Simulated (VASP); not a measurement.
# HgTe (R3m) in VASP: further runs, part 2 of 2

VASP 6.6.1.

## Step 3: Single point, PBEsol (all Te atoms moved +0.225 Å, as atom 2 along Cartesian [1 1 1])

The input, INCAR:

```
SYSTEM = HgTe
  PREC = Accurate
  ENCUT = 520
  EDIFF = 1E-7
  ISMEAR = 0
  SIGMA = 0.15
  LREAL = .False.
  LASPH = .True.
  NELM = 80
  ALGO = Normal
  ISIF = 2
  LWAVE = .False.
  LCHARG = .False.
  GGA = PS
  NBANDS = 16
```

The input, KPOINTS:

```
regular mesh
0
Gamma
  18 18 18
  0 0 0
```

The input, POSCAR:

```
HgTe
1.0
    0.0000000000      3.0031502612      3.0031502612
    3.0031502612      0.0000000000      3.0031502612
    3.0031502612      3.0031502612      0.0000000000
Hg Te
1 1
Direct
    0.0000000000      0.0000000000      0.0000000000
    0.5216279239      0.5216279239      0.5216279239
```

Potentials or basis: VASP PAW PBE potentials, release 64 (Hg, Te).

On the command line:

```sh
> cat potpaw_PBE.64/Hg/POTCAR potpaw_PBE.64/Te/POTCAR > POTCAR
> mpirun -np 1 vasp_std > vasp.out
```

OUTCAR:

```text
SYSTEM = HgTe
   PREC = Accurate
   ENCUT = 520
   EDIFF = 1E-7
   ISMEAR = 0
   LREAL = .False.
   LASPH = .True.
   NELM = 80
   ISIF = 2
   GGA = PS

 ion  position               nearest neighbor table
   1  0.000  0.000  0.000-   2 2.88   2 2.88   2 2.88   2 3.14   2 3.14   2 3.14
   2  0.522  0.522  0.522-   1 2.88   1 2.88   1 2.88   1 3.14   1 3.14   1 3.14

  LATTYP: Found a face centered cubic cell.
 ALAT       =     6.0063005224

  Lattice vectors:

 A1 = (   0.0000000000,   3.0031502612,   3.0031502612)
 A2 = (   3.0031502612,   0.0000000000,   3.0031502612)
 A3 = (   3.0031502612,   3.0031502612,   0.0000000000)

Analysis of symmetry for initial positions (statically):
[... 5 lines left out ...]
 face centered cubic supercell.

 Subroutine GETGRP returns: Found  6 space group operations
 (whereof  6 operations were pure point group operations)
 out of a pool of 48 trial point group operations.

The static configuration has the point symmetry C_3v.

Analysis of symmetry for dynamics (positions and initial velocities):
[... 5 lines left out ...]
 face centered cubic supercell.

 Subroutine GETGRP returns: Found  6 space group operations
 (whereof  6 operations were pure point group operations)
 out of a pool of 48 trial point group operations.

The dynamic configuration has the point symmetry C_3v.

 Subroutine INISYM returns: Found  6 space group operations
 (whereof  6 operations are pure point group operations),
 and found     1 'primitive' translations

----------------------------------------------------------------------------------------

                                     Primitive cell

  volume of cell :      54.1703

  direct lattice vectors                    reciprocal lattice vectors
     0.000000000  3.003150261  3.003150261    -0.166491836  0.166491836  0.166491836
     3.003150261  0.000000000  3.003150261     0.166491836 -0.166491836  0.166491836
     3.003150261  3.003150261  0.000000000     0.166491836  0.166491836 -0.166491836

  length of vectors
     4.247095829  4.247095829  4.247095829     0.288372319  0.288372319  0.288372319

  position of ions in fractional coordinates (direct lattice)
     0.000000000  0.000000000  0.000000000
     0.521627924  0.521627924  0.521627924

  ion indices of the primitive-cell ions
   primitive index   ion index
                 1           1
                 2           2

----------------------------------------------------------------------------------------

 KPOINTS: regular mesh

Automatic generation of k-mesh.
 Grid dimensions read from file:
 generate k-points for:   18   18   18

 Generating k-lattice:

  Cartesian coordinates                     Fractional coordinates (reciprocal lattice)
    -0.009249546  0.009249546  0.009249546     0.055555556  0.000000000  0.000000000
     0.009249546 -0.009249546  0.009249546     0.000000000  0.055555556  0.000000000
     0.009249546  0.009249546 -0.009249546     0.000000000  0.000000000  0.055555556

  Length of vectors
     0.016020684  0.016020684  0.016020684

  Shift w.r.t. Gamma in fractional coordinates (k-lattice)
     0.000000000  0.000000000  0.000000000

 Subroutine IBZKPT returns following result:
 ===========================================

 Found    580 irreducible k-points:

 Following reciprocal coordinates:
            Coordinates               Weight
  0.000000  0.000000  0.000000      1.000000
  0.055556  0.000000  0.000000      6.000000
  0.055556  0.055556  0.055556      2.000000
  0.111111  0.000000  0.000000      6.000000
  0.111111  0.111111  0.111111      2.000000
  0.166667  0.000000  0.000000      6.000000
[... 16 lines left out ...]
  0.111111  0.055556  0.111111      6.000000
  0.166667  0.055556  0.000000     12.000000
 [... further k-points ...]
   k-points           NKPTS =    580   k-points in BZ     NKDIM =    580   number of bands    NBANDS=     16
   number of dos      NEDOS =    301   number of ions     NIONS =      2
   total plane-waves  NPLWV =  32768
   dimension x,y,z NGX =    32 NGY =   32 NGZ =   32
   dimension x,y,z NGXF=    64 NGYF=   64 NGZF=   64
   ions per type =               1   1
   NGX,Y,Z   is equivalent  to a cutoff of  12.53, 12.53, 12.53 a.u.
   NGXF,Y,Z  is equivalent  to a cutoff of  25.05, 25.05, 25.05 a.u.
 SYSTEM =  HgTe
   PREC   = accura    normal or accurate (medium, high low for compatibility)
   ISTART =      0    job   : 0-new  1-cont  2-samecut
   ICHARG =      2    charge: 1-file 2-atom 10-const
   ISPIN  =      1    spin polarized calculation?
   LNONCOLLINEAR =      F non collinear calculations
   LSORBIT =      F    spin-orbit coupling
   LASPH  =      T    aspherical Exc in radial PAW
   ENCUT  =  520.0 eV  38.22 Ry    6.18 a.u.   7.90  7.90  7.90*2*pi/ulx,y,z
   NELM   =     80;   NELMIN=  2; NELMDL= -5     # of ELM steps
   EDIFF  = 0.1E-06   stopping-criterion for ELM
   LREAL  =      F    real-space projection
   EDIFFG = 0.1E-05   stopping-criterion for IOM
   NSW    =      0    number of steps for IOM
   IBRION =     -1    ionic relax: 0-MD 1-quasi-New 2-CG
   NFREE  =      0    steps in history (QN), initial steepest desc. (CG)
   ISIF   =      2    stress and relaxation
   ISYM   =      2    0-nonsym 1-usesym 2-fastsym
   POTIM  = 0.5000    time-step for ionic-motion
   TEBEG  =    0.0;   TEEND  =   0.0 temperature during run
   PSTRESS=    0.0 pullay stress
   NELECT =      18.0000    total number of electrons
   NUPDOWN=      -1.0000    fix difference up-down
   EMIN   =  10.00;   EMAX   =-10.00  energy-range for DOS
   EFERMI =   0.00;   METHOD = LEGACY
   ISMEAR =     0;   SIGMA  =   0.15  broadening in eV -4-tet -1-fermi 0-gaus
   EFERMI_NEDOS =   21; number of points for ismear=-14 and -15
   IALGO  =     38    algorithm
   IMIX   =      4    mixing-type and parameters
     AMIX     =   0.40;   BMIX     =  1.00
     AMIX_MAG =   1.60;   BMIX_MAG =  1.00
  volume/ion in A,a.u.               =      27.09       182.78
  Fermi-wavevector in a.u.,A,eV,Ry     =   1.133910  2.142779 17.493718  1.285752
  Thomas-Fermi vector in A             =   2.270613
   LORBIT       =      0    0 simple, 1 ext, 2 COOP (PROOUT), +10 PAW based schemes
   GGA     = PS    functional components
   LHFCALC =     F    Hartree Fock is set to
   AEXX    =    0.0000 exact exchange contribution
   IVDW    =     0    specifies the selected vdW correction
   LEPSILON=     F    determine dielectric tensor
   LRPA    =     F    only Hartree local field effects (RPA)
 non-spin polarized calculation
 Gauss-broadening in eV      SIGMA  =   0.15
  energy-cutoff  :      520.00
  volume of cell :       54.17
 maximum number of plane-waves:      1476
   NGX = 15   NGY = 15   NGZ = 15

 number of electron      18.0000000 magnetization

 Free energy of the ion-electron system (eV)
  ---------------------------------------------------
  ext. energy  EPLUGINS =         0.00000000
  ---------------------------------------------------
  free energy    TOTEN  =        -4.15381135 eV

  energy without entropy =       -4.14046895  energy(sigma->0) =       -4.14714015

 E-fermi :   4.7557     XC(G=0): -10.2573

 val. band max:        4.7513500415   @ k =  -0.2222   0.2222   0.0556
 cond. band min:       4.7562201928   @ k =   0.0556   0.2778  -0.1667
 fundamental gap:      0.0048701513
 Fermi energy:         4.7557324219

 k-point     1 :       0.0000    0.0000    0.0000
  band No.  band energies     occupation
      1      -7.6614      2.00000
      2      -2.1661      2.00000
      3      -2.1661      2.00000
      4      -2.0803      2.00000
      5      -2.0669      2.00000
      6      -2.0669      2.00000
[... 8 lines left out ...]
     15      12.8503      0.00000
     16      12.8503      0.00000

 k-point     2 :       0.0556    0.0000    0.0000
  band No.  band energies     occupation
      1      -7.6323      2.00000
      2      -2.1813      2.00000
      3      -2.1746      2.00000
      4      -2.0741      2.00000
      5      -2.0674      2.00000
      6      -2.0647      2.00000
[... 8 lines left out ...]
     15      12.8160      0.00000
     16      13.1517      0.00000
[... 387 lines left out ...]
      5      -2.0521      2.00000
      6      -2.0455      2.00000
[... 8 lines left out ...]
     15      13.1419      0.00000
     16      13.3782      0.00000

 k-point    24 :       0.1667    0.0556    0.0000
  band No.  band energies     occupation
      1      -7.4355      2.00000
      2      -2.2898      2.00000
      3      -2.2187      2.00000
      4      -2.0845      2.00000
      5      -2.0432      2.00000
      6      -2.0256      2.00000
[... 8 lines left out ...]
     15      13.1425      0.00000
     16      13.5677      0.00000

 [... further k-points ...]
[... 5 lines left out ...]
  --------------------------------------------------------------------------------------
  -------------------------------------------------------------------------------------
  Total        0.3990392      0.3990392      0.3990392     -0.0813286     -0.0813286     -0.0813286
  in kB       11.8022549     11.8022549     11.8022549     -2.4054308     -2.4054308     -2.4054308
  external PRESSURE =      11.8022549 kB  Pullay stress =       0.0000000 kB

 VOLUME and BASIS-vectors are now :
 -----------------------------------------------------------------------------
  energy-cutoff  :      520.00
  volume of cell :       54.17
      direct lattice vectors                 reciprocal lattice vectors
     0.000000000  3.003150261  3.003150261    -0.166491836  0.166491836  0.166491836
     3.003150261  0.000000000  3.003150261     0.166491836 -0.166491836  0.166491836
     3.003150261  3.003150261  0.000000000     0.166491836  0.166491836 -0.166491836

 POSITION                                       TOTAL-FORCE (eV/Angst)
 -----------------------------------------------------------------------------------
      0.00000      0.00000      0.00000         0.292151      0.292151      0.292151
      3.13305      3.13305      3.13305        -0.292151     -0.292151     -0.292151
 -----------------------------------------------------------------------------------
    total drift:                               -0.000073     -0.000073     -0.000073

  FREE ENERGIE OF THE ION-ELECTRON SYSTEM (eV)
  ---------------------------------------------------
  free  energy   TOTEN  =        -4.1538113524 eV

  energy  without entropy=       -4.1404689508  energy(sigma->0) =       -4.14714015
```

stdout:

```text
POSCAR found type information on POSCAR HgTe
 POSCAR found :  2 types and       2 ions
 scaLAPACK will be used
 -----------------------------------------------------------------------------
|                                                                             |
|                                                                             |
|     You enforced a specific xc type in the INCAR file but a different       |
|     I HOPE YOU KNOW WHAT YOU ARE DOING!                                     |
|                                                                             |
 -----------------------------------------------------------------------------

 LDA part: xc-table for (Slater+PW92), standard interpolation
 POSCAR, INCAR and KPOINTS ok, starting setup
 FFT: planning ... GRIDC
 FFT: planning ... GRID_SOFT
 FFT: planning ... GRID
 WAVECAR not read
 entering main loop
```

Wall time 13 min (1 thread of AMD EPYC 7R13, shared host); peak memory 0.57 GiB.

What came out:

```yaml
Free_energy: -4.1538 eV
Pressure: 1.2 GPa
Largest_force: 0.506 eV/Å
Band_gap_on_the_k_mesh: zero (band 9 reaches 5.10 eV, above the bottom of band 10 at 2.58 eV)
```

Forces on the atoms (eV/Å):
```
Hg   0.292  0.292  0.292
Te  -0.292 -0.292 -0.292
```

Caveat: the cell differs from its parent crystal (all Te atoms moved +0.225 Å, as atom 2 along Cartesian [1 1 1]); the PAW data sets were made with another functional, which shifts forces and pressure a little; spin-orbit coupling is left out, which moves the levels of the heavy elements.

## Step 4: Single point, PBEsol (all Te atoms moved -0.150 Å, as atom 2 along Cartesian [1 1 1])

The input, INCAR:

```
SYSTEM = HgTe
PREC     = Accurate       ! precision mode
ENCUT    = 520            ! plane-wave cutoff, eV
EDIFF    = 1E-6           ! SCF threshold, eV
ISMEAR   = 0              ! smearing method
SIGMA    = 0.15           ! smearing width, eV
LREAL    = .False.        ! projectors in reciprocal space
LASPH    = .True.         ! aspherical terms in the spheres
NELM     = 60             ! most SCF steps
ALGO     = Normal         ! electronic algorithm
ISIF     = 2              ! what is computed and relaxed
LWAVE    = .False.        ! write WAVECAR
LCHARG   = .False.        ! write CHGCAR
GGA      = PS             ! functional
NBANDS   = 16             ! bands
```

The input, KPOINTS:

```
Automatic mesh
0
Gamma
  18 18 18
  0 0 0
```

Changes to POSCAR since step 3:

```diff
@@ -9,2 +9,2 @@
     0.0000000000      0.0000000000      0.0000000000
-    0.5216279239      0.5216279239      0.5216279239
+    0.4855813841      0.4855813841      0.4855813841
```

Potentials or basis: VASP PAW PBE potentials, release 64 (Hg, Te).

On the command line:

```sh
> cat potpaw_PBE.64/Hg/POTCAR potpaw_PBE.64/Te/POTCAR > POTCAR
> mpirun -np 1 vasp_std > vasp.out
```

OUTCAR:

```text
SYSTEM = HgTe
   PREC = Accurate
   ENCUT = 520
   EDIFF = 1E-6
   ISMEAR = 0
   LREAL = .False.
   LASPH = .True.
   NELM = 60
   ISIF = 2
   GGA = PS

 ion  position               nearest neighbor table
   1  0.000  0.000  0.000-   2 2.92   2 2.92   2 2.92   2 3.09   2 3.09   2 3.09
   2  0.486  0.486  0.486-   1 2.92   1 2.92   1 2.92   1 3.09   1 3.09   1 3.09

  LATTYP: Found a face centered cubic cell.
 ALAT       =     6.0063005224

  Lattice vectors:

 A1 = (   0.0000000000,   3.0031502612,   3.0031502612)
 A2 = (   3.0031502612,   0.0000000000,   3.0031502612)
 A3 = (   3.0031502612,   3.0031502612,   0.0000000000)

Analysis of symmetry for initial positions (statically):
[... 5 lines left out ...]
 face centered cubic supercell.

 Subroutine GETGRP returns: Found  6 space group operations
 (whereof  6 operations were pure point group operations)
 out of a pool of 48 trial point group operations.

The static configuration has the point symmetry C_3v.

Analysis of symmetry for dynamics (positions and initial velocities):
[... 5 lines left out ...]
 face centered cubic supercell.

 Subroutine GETGRP returns: Found  6 space group operations
 (whereof  6 operations were pure point group operations)
 out of a pool of 48 trial point group operations.
[... 143 lines left out ...]
  ext. energy  EPLUGINS =         0.00000000
  ---------------------------------------------------
  free energy    TOTEN  =        -4.18597671 eV

  energy without entropy =       -4.17268995  energy(sigma->0) =       -4.17933333

 E-fermi :   4.7735     XC(G=0): -10.2616

 val. band max:        4.7727661403   @ k =   0.5000   0.1111   0.0556
 cond. band min:       4.7737334104   @ k =   0.3333   0.3333   0.3333
 fundamental gap:      0.0009672701
 Fermi energy:         4.7735391169

 k-point     1 :       0.0000    0.0000    0.0000
  band No.  band energies     occupation
      1      -7.6438      2.00000
      2      -2.1246      2.00000
      3      -2.1246      2.00000
      4      -2.0526      2.00000
      5      -2.0473      2.00000
      6      -2.0473      2.00000
[... 433 lines left out ...]
      3      -2.1776      2.00000
      4      -2.0702      2.00000
      5      -2.0193      2.00000
      6      -2.0044      2.00000
[... 8 lines left out ...]
     15      13.1071      0.00000
     16      13.5325      0.00000

 [... further k-points ...]
[... 5 lines left out ...]
  --------------------------------------------------------------------------------------
  -------------------------------------------------------------------------------------
  Total        0.2113965      0.2113965      0.2113965     -0.0363784     -0.0363784     -0.0363784
  in kB        6.2524054      6.2524054      6.2524054     -1.0759515     -1.0759515     -1.0759515
  external PRESSURE =       6.2524054 kB  Pullay stress =       0.0000000 kB

 VOLUME and BASIS-vectors are now :
 -----------------------------------------------------------------------------
  energy-cutoff  :      520.00
  volume of cell :       54.17
      direct lattice vectors                 reciprocal lattice vectors
     0.000000000  3.003150261  3.003150261    -0.166491836  0.166491836  0.166491836
     3.003150261  0.000000000  3.003150261     0.166491836 -0.166491836  0.166491836
     3.003150261  3.003150261  0.000000000     0.166491836  0.166491836 -0.166491836

 POSITION                                       TOTAL-FORCE (eV/Angst)
 -----------------------------------------------------------------------------------
      0.00000      0.00000      0.00000        -0.201562     -0.201562     -0.201562
      2.91655      2.91655      2.91655         0.201562      0.201562      0.201562
 -----------------------------------------------------------------------------------
    total drift:                                0.000051      0.000051      0.000051

  FREE ENERGIE OF THE ION-ELECTRON SYSTEM (eV)
  ---------------------------------------------------
  free  energy   TOTEN  =        -4.1859767079 eV

  energy  without entropy=       -4.1726899514  energy(sigma->0) =       -4.17933333
```

Run time: 7.9 min. Hardware: 1 thread of AMD EPYC 7R13, shared host; peak memory 0.58 GiB.

What came out:

| Property | Result |
| --- | --- |
| Free energy | -4.1860 eV |
| Pressure | 0.6 GPa |
| Largest force | 0.349 eV/Å |
| Band gap on the k mesh | zero (band 9 reaches 5.10 eV, above the bottom of band 10 at 2.44 eV) |

Forces in eV/Å, atoms in the order of the input:
```
Hg  -0.202 -0.202 -0.202
Te   0.202  0.202  0.202
```

Stress tensor (GPa, compression positive):
```
 0.63 -0.11 -0.11
-0.11  0.63 -0.11
-0.11 -0.11  0.63
```

Levels at points of the mesh, in eV from the Fermi level:
| k point | band 6 | band 7 | band 8 | band 9 | band 10 | band 11 | band 12 | band 13 |
| --- | --- | --- | --- | --- | --- | --- | --- | --- |
| (0.00, 0.00, 0.00) | -6.82 | -0.90 | -0.75 | -0.75 | -0.65 | 7.19 | 7.46 | 7.46 |
| (0.50, 0.00, 0.00) | -6.62 | -5.74 | 0.25 | 0.27 | 2.52 | 3.83 | 3.91 | 3.96 |
| (0.50, 0.50, 0.50) | -6.62 | -5.69 | 0.32 | 0.32 | 2.41 | 3.85 | 3.85 | 3.95 |
| (0.50, 0.50, 0.00) | -5.88 | -4.67 | -2.91 | -2.47 | -2.34 | 4.64 | 9.39 | 9.43 |

Caveat: the cell differs from its parent crystal (all Te atoms moved -0.150 Å, as atom 2 along Cartesian [1 1 1]); the PAW data sets were made with another functional, which shifts forces and pressure a little; spin-orbit coupling is left out, which moves the levels of the heavy elements.
